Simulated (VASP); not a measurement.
# Al in VASP: single point with PBE

Aim: the single point of Al with PBE.

All numbers are computed with VASP 6.6.1; they aren't measurements. Logs are shortened: lines on timing, memory, paths and dates and some standing lists are left out, and cuts for length are marked.

**1. The cell of the first run**

The cell holds a sublattice, 3 atoms: a = 4.819 Å, b = 4.819 Å, c = 5.184 Å, α = 62.30°, β = 62.30°, γ = 60.00°.

**2. Single point, PBE**

Input file INCAR:

```
PREC = Accurate ; ENCUT = 400
EDIFF = 1E-6 ; ISMEAR = 0
SIGMA = 0.1 ; LREAL = F
LASPH = T ; NELM = 120
ALGO = Normal ; ISIF = 2
LWAVE = F ; LCHARG = F
GGA = PE ; NBANDS = 12
GGA_COMPAT = F
```

Input file KPOINTS:

```
regular mesh
0
Gamma
  6 6 6
```

Input file POSCAR:

```
Al
1.0
   -2.4094911041      4.1733610127      0.0000000000
   -4.8189822082      0.0000000000      0.0000000000
   -2.4094911041      1.3911203376      4.3738507004
Al
3
Direct
    0.8508152300      0.8508152300      0.4475543100
    0.3495042700      0.3495042700      0.9514871900
    0.1473265300      0.1473265300      0.5580204100
```

Potentials or basis: VASP PAW PBE potentials, release 64 (Al).

Command:

```sh
$ cat potpaw_PBE.64/Al/POTCAR > POTCAR
$ mpirun -np 1 vasp_std > vasp.out
```

OUTCAR:

```text
PREC = Accurate
   ENCUT = 400
   EDIFF = 1E-6
   ISMEAR = 0
   LREAL = F
   LASPH = T
   NELM = 120
   ISIF = 2
   GGA = PE

 ion  position               nearest neighbor table
   1  0.851  0.851  0.448-   3 2.82   3 2.82   3 2.82
   2  0.350  0.350  0.951-   3 2.65   3 3.27   3 3.27   3 3.27
   3  0.147  0.147  0.558-   2 2.65   1 2.82   1 2.82   1 2.82   2 3.27   2 3.27   2 3.27

  LATTYP: Found a trigonal (rhomboedric) cell.
 ALAT       =     5.1837663068
 COS(alpha) =     0.5678944734

  Lattice vectors:

 A1 = (   0.0000000000,  -2.7822406751,   4.3738507004)
 A2 = (   2.4094911041,   1.3911203376,   4.3738507004)
 A3 = (  -2.4094911041,   1.3911203376,   4.3738507004)

Analysis of symmetry for initial positions (statically):
=====================================================================
 Subroutine PRICEL returns:
 Original cell was already a primitive cell.

 Routine SETGRP: Setting up the symmetry group for a
 trigonal (rhombohedral) supercell.

 Subroutine GETGRP returns: Found  6 space group operations
 (whereof  6 operations were pure point group operations)
 out of a pool of 12 trial point group operations.

The static configuration has the point symmetry C_3v.

Analysis of symmetry for dynamics (positions and initial velocities):
=====================================================================
 Subroutine PRICEL returns:
 Original cell was already a primitive cell.

 Routine SETGRP: Setting up the symmetry group for a
 trigonal (rhombohedral) supercell.

 Subroutine GETGRP returns: Found  6 space group operations
 (whereof  6 operations were pure point group operations)
 out of a pool of 12 trial point group operations.

The dynamic configuration has the point symmetry C_3v.

 Subroutine INISYM returns: Found  6 space group operations
 (whereof  6 operations are pure point group operations),
 and found     1 'primitive' translations

----------------------------------------------------------------------------------------

                                     Primitive cell

  volume of cell :      87.9641

  direct lattice vectors                    reciprocal lattice vectors
    -2.409491104  4.173361013  0.000000000     0.000000000  0.239615024 -0.076210496
    -4.818982208  0.000000000  0.000000000    -0.207512698 -0.119807512 -0.076210496
    -2.409491104  1.391120338  4.373850700     0.000000000  0.000000000  0.228631489

  length of vectors
     4.818982208  4.818982208  5.183766307     0.251442637  0.251442637  0.228631489

  position of ions in fractional coordinates (direct lattice)
     0.850815230  0.850815230  0.447554310
     0.349504270  0.349504270  0.951487190
     0.147326530  0.147326530  0.558020410

  ion indices of the primitive-cell ions
   primitive index   ion index
                 1           1
                 2           2
                 3           3

----------------------------------------------------------------------------------------

 KPOINTS: regular mesh

Automatic generation of k-mesh.
 Grid dimensions read from file:
 generate k-points for:    6    6    6

 Generating k-lattice:

  Cartesian coordinates                     Fractional coordinates (reciprocal lattice)
     0.000000000  0.039935837 -0.012701749     0.166666667  0.000000000  0.000000000
    -0.034585450 -0.019967919 -0.012701749    -0.000000000  0.166666667 -0.000000000
     0.000000000  0.000000000  0.038105248     0.000000000  0.000000000  0.166666667

  Length of vectors
     0.041907106  0.041907106  0.038105248

  Shift w.r.t. Gamma in fractional coordinates (k-lattice)
     0.000000000  0.000000000  0.000000000

 Subroutine IBZKPT returns following result:
 ===========================================

 Found     32 irreducible k-points:

 Following reciprocal coordinates:
            Coordinates               Weight
  0.000000  0.000000  0.000000      1.000000
  0.166667  0.000000  0.000000      6.000000
  0.333333  0.000000  0.000000      6.000000
  0.500000  0.000000  0.000000      3.000000
  0.166667  0.166667  0.000000      6.000000
  0.333333  0.166667  0.000000     12.000000
[... 16 lines left out ...]
 -0.166667  0.500000  0.166667     12.000000
 -0.333333 -0.333333  0.166667      6.000000
 [... further k-points ...]
   k-points           NKPTS =     32   k-points in BZ     NKDIM =     32   number of bands    NBANDS=     12
   number of dos      NEDOS =    301   number of ions     NIONS =      3
   total plane-waves  NPLWV =  36864
   dimension x,y,z NGX =    32 NGY =   32 NGZ =   36
   dimension x,y,z NGXF=    64 NGYF=   64 NGZF=   72
   ions per type =               3
   NGX,Y,Z   is equivalent  to a cutoff of  11.04, 11.04, 11.55 a.u.
   NGXF,Y,Z  is equivalent  to a cutoff of  22.08, 22.08, 23.09 a.u.
 SYSTEM =  unknown system
   PREC   = accura    normal or accurate (medium, high low for compatibility)
   ISTART =      0    job   : 0-new  1-cont  2-samecut
   ICHARG =      2    charge: 1-file 2-atom 10-const
   ISPIN  =      1    spin polarized calculation?
   LNONCOLLINEAR =      F non collinear calculations
   LSORBIT =      F    spin-orbit coupling
   LASPH  =      T    aspherical Exc in radial PAW
   ENCUT  =  400.0 eV  29.40 Ry    5.42 a.u.   7.86  7.86  8.45*2*pi/ulx,y,z
   NELM   =    120;   NELMIN=  2; NELMDL= -5     # of ELM steps
   EDIFF  = 0.1E-05   stopping-criterion for ELM
   LREAL  =      F    real-space projection
[... 7 lines left out ...]
   TEBEG  =    0.0;   TEEND  =   0.0 temperature during run
   PSTRESS=    0.0 pullay stress
   NELECT =       9.0000    total number of electrons
   NUPDOWN=      -1.0000    fix difference up-down
   EMIN   =  10.00;   EMAX   =-10.00  energy-range for DOS
   EFERMI =   0.00;   METHOD = LEGACY
   ISMEAR =     0;   SIGMA  =   0.10  broadening in eV -4-tet -1-fermi 0-gaus
   EFERMI_NEDOS =   21; number of points for ismear=-14 and -15
   IALGO  =     38    algorithm
   IMIX   =      4    mixing-type and parameters
     AMIX     =   0.40;   BMIX     =  1.00
     AMIX_MAG =   1.60;   BMIX_MAG =  1.00
  volume/ion in A,a.u.               =      29.32       197.87
  Fermi-wavevector in a.u.,A,eV,Ry     =   0.765692  1.446947  7.976875  0.586284
  Thomas-Fermi vector in A             =   1.865868
   LORBIT       =      0    0 simple, 1 ext, 2 COOP (PROOUT), +10 PAW based schemes
   GGA     = PE    functional components
   LHFCALC =     F    Hartree Fock is set to
   AEXX    =    0.0000 exact exchange contribution
   IVDW    =     0    specifies the selected vdW correction
   LEPSILON=     F    determine dielectric tensor
   LRPA    =     F    only Hartree local field effects (RPA)
 non-spin polarized calculation
 Gauss-broadening in eV      SIGMA  =   0.10
  energy-cutoff  :      400.00
  volume of cell :       87.96
 maximum number of plane-waves:      1610
   NGX = 15   NGY = 15   NGZ = 17

 number of electron       9.0000000 magnetization

 Free energy of the ion-electron system (eV)
  ---------------------------------------------------
  ext. energy  EPLUGINS =         0.00000000
  ---------------------------------------------------
  free energy    TOTEN  =        -9.32849755 eV

  energy without entropy =       -9.31198893  energy(sigma->0) =       -9.32024324

 E-fermi :   2.8208     XC(G=0):  -8.0263

 val. band max:        2.8205653935   @ k =   0.5000   0.3333   0.1667
 cond. band min:       2.8878754226   @ k =   0.0000   0.0000   0.3333
 fundamental gap:      0.0673100291
 Fermi energy:         2.8208257826

 k-point     1 :       0.0000    0.0000    0.0000
  band No.  band energies     occupation
      1      -5.0114      2.00000
      2       1.8817      2.00000
      3       2.1124      2.00000
      4       3.1240      0.00002
      5       3.1240      0.00002
      6       4.0742      0.00000
      7       4.5213      0.00000
      8       4.5213      0.00000
      9       5.4545      0.00000
     10       6.9833      0.00000
     11       6.9833      0.00000
     12       7.4755      0.00000

 k-point     2 :       0.1667    0.0000    0.0000
  band No.  band energies     occupation
      1      -4.7728      2.00000
      2       0.7694      2.00000
      3       1.9900      2.00000
      4       2.6288      1.99340
      5       2.8057      1.16933
      6       4.1339      0.00000
      7       4.6900      0.00000
      8       5.0042      0.00000
      9       6.1356      0.00000
     10       6.6979      0.00000
     11       6.7716      0.00000
     12       7.6618      0.00000

 k-point     3 :       0.3333    0.0000    0.0000
  band No.  band energies     occupation
      1      -4.0796      2.00000
      2      -1.0528      2.00000
      3       1.6912      2.00000
      4       2.3734      2.00000
      5       2.4402      2.00000
      6       4.0893      0.00000
      7       4.3238      0.00000
      8       4.8965      0.00000
      9       6.5188      0.00000
     10       7.8025      0.00000
     11       7.8510      0.00000
     12       9.8238      0.00000

 k-point     4 :       0.5000    0.0000    0.0000
  band No.  band energies     occupation
      1      -3.3060      2.00000
      2      -2.2487      2.00000
      3       1.6545      2.00000
      4       2.2021      2.00000
      5       2.3144      2.00000
      6       3.8685      0.00000
      7       4.0876      0.00000
      8       4.8286      0.00000
      9       7.6364      0.00000
     10       8.3000      0.00000
     11       9.6297      0.00000
     12       9.8821      0.00000

 k-point     5 :       0.1667    0.1667    0.0000
  band No.  band energies     occupation
      1      -4.7089      2.00000
      2       0.7311      2.00000
      3       1.5014      2.00000
      4       2.3366      2.00000
      5       2.8135      1.08269
      6       4.3011      0.00000
      7       5.0222      0.00000
      8       5.5126      0.00000
      9       5.7620      0.00000
     10       6.9214      0.00000
     11       7.4314      0.00000
     12       7.9322      0.00000
[... 228 lines left out ...]
      1      -3.0339      2.00000
      2      -1.5677      2.00000
      3      -0.5306      2.00000
      4       1.4503      2.00000
      5       1.8641      2.00000
      6       3.9046      0.00000
      7       6.0515      0.00000
      8       6.3441      0.00000
      9       7.9268      0.00000
     10       9.7202      0.00000
     11       9.8617      0.00000
     12      10.3463      0.00000

 k-point    22 :      -0.3333    0.5000    0.1667
  band No.  band energies     occupation
      1      -2.6354      2.00000
      2      -1.7238      2.00000
      3      -1.0136      2.00000
      4       0.6659      2.00000
      5       2.7157      1.86306
      6       4.6475      0.00000
      7       5.2931      0.00000
      8       7.2764      0.00000
      9       7.8288      0.00000
     10       8.7059      0.00000
     11       9.5990      0.00000
     12      10.3378      0.00000

 k-point    23 :      -0.1667    0.5000    0.1667
  band No.  band energies     occupation
      1      -2.8400      2.00000
      2      -1.8962      2.00000
      3      -0.6142      2.00000
      4       0.9219      2.00000
      5       3.5654      0.00000
      6       3.9249      0.00000
      7       5.6577      0.00000
      8       6.3195      0.00000
      9       7.0924      0.00000
     10       7.8229      0.00000
     11       9.9288      0.00000
     12      10.3360      0.00000

 k-point    24 :      -0.3333   -0.3333    0.1667
  band No.  band energies     occupation
      1      -3.2354      2.00000
      2      -1.4721      2.00000
      3      -0.5121      2.00000
      4       1.4960      2.00000
      5       1.9933      2.00000
      6       4.0948      0.00000
      7       6.7884      0.00000
      8       6.7949      0.00000
      9       8.4053      0.00000
     10       8.8306      0.00000
     11       8.8849      0.00000
     12       9.8955      0.00000

 [... further k-points ...]
[... 5 lines left out ...]
  --------------------------------------------------------------------------------------
  -------------------------------------------------------------------------------------
  Total       -4.6550676     -4.6550676     -3.4706701      0.0000000     -0.0000000     -0.0000000
  in kB      -84.7874049    -84.7874049    -63.2147879      0.0000000     -0.0000000     -0.0000000
  external PRESSURE =     -77.5965326 kB  Pullay stress =       0.0000000 kB

 VOLUME and BASIS-vectors are now :
 -----------------------------------------------------------------------------
  energy-cutoff  :      400.00
  volume of cell :       87.96
      direct lattice vectors                 reciprocal lattice vectors
    -2.409491104  4.173361013  0.000000000     0.000000000  0.239615024 -0.076210496
    -4.818982208  0.000000000  0.000000000    -0.207512698 -0.119807512 -0.076210496
    -2.409491104  1.391120338  4.373850700     0.000000000  0.000000000  0.228631489

 POSITION                                       TOTAL-FORCE (eV/Angst)
 -----------------------------------------------------------------------------------
     -7.22847      4.17336      1.95754        -0.000000      0.000000      0.038089
     -4.81898      2.78224      4.16166        -0.000000     -0.000000     -0.688470
     -2.40949      1.39112      2.44070         0.000000      0.000000      0.650381
 -----------------------------------------------------------------------------------
    total drift:                                0.000000     -0.000000      0.000011

  FREE ENERGIE OF THE ION-ELECTRON SYSTEM (eV)
  ---------------------------------------------------
  free  energy   TOTEN  =        -9.3284975518 eV

  energy  without entropy=       -9.3119889326  energy(sigma->0) =       -9.32024324
```

It took 40 s on 1 thread of AMD EPYC, shared host; peak memory 0.14 GiB.

Results:

```yaml
Free_energy: -9.3285 eV
Pressure: -7.8 GPa
Largest_force: 0.688 eV/Å
Band_gap_on_the_k_mesh: zero (an odd number of electrons rules out a gap without spin polarisation)
```

Forces in eV/Å, atoms in the order of the input:
```
Al   0.000  0.000  0.038
Al   0.000  0.000 -0.688
Al   0.000  0.000  0.650
```

Stress tensor (GPa, compression positive):
```
-8.48  0.00  0.00
 0.00 -8.48  0.00
 0.00  0.00 -6.32
```

Levels at points of the mesh, in eV from the Fermi level:
| k point | band 3 | band 4 | band 5 | band 6 | band 7 | band 8 |
| --- | --- | --- | --- | --- | --- | --- |
| (0.00, 0.00, 0.00) | -0.71 | 0.30 | 0.30 | 1.25 | 1.70 | 1.70 |
| (0.50, 0.00, 0.00) | -1.17 | -0.62 | -0.51 | 1.05 | 1.27 | 2.01 |
| (0.50, 0.50, 0.00) | -3.16 | -1.58 | -1.54 | 0.56 | 4.55 | 4.79 |
| (0.00, 0.00, 0.50) | -0.13 | -0.13 | -0.04 | 1.44 | 1.44 | 2.69 |
